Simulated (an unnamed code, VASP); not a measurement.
**Pb: VASP beside the unnamed code**

```
Pb
1.0
     0.04950    2.47502    2.47502
     2.47502    0.04950    2.47502
     2.52452    2.52452    0.00000
Pb
1
Direct
  0.00000 0.00000 0.00000
```

Alike in both runs: functional PBEsol; k mesh 8 × 8 × 8; occupations fermi-dirac, width 0.05 eV; no spin polarisation.

```csv
,VASP,unnamed code
version,VASP 6.6.1,unnamed code
potentials or method,"VASP PAW PBE potentials, release 64 (Pb_d)",unnamed-code PAW
plane-wave cutoff (eV),500,420
valence electrons in the cell,14,14
task,single point,band structure
```

```csv
,VASP,unnamed code,unnamed code less VASP
gap on the k mesh at the Fermi level (eV),none,none,-
pressure (GPa),-0.4,-0.3,+0.08
"traceless stress, the component that is largest in VASP (GPa)",-0.87,-0.86,+0.011
```

VASP's potentials were made for PBE, not for PBEsol. A gap of «none» marks a metal or a gap that the smearing closes. The functional is the same, so the differences come from potentials, cutoffs and numerics.

Spin-orbit coupling is off throughout.

Cost of the runs:

- unnamed code: 1.5 s of wall time on 2 threads of an Intel Xeon Platinum 8488C (Sapphire Rapids), started by `dft run input.yaml --threads 2 --pin off --max-ram 5632MiB --backend cpu --events-out ev --progress --plain --runs-dir out`.

Each time is that of a single run on a shared host, so it is rough. A run may also have computed things that aren't shown. The unnamed code was a development build. These times show the scale of the cost.
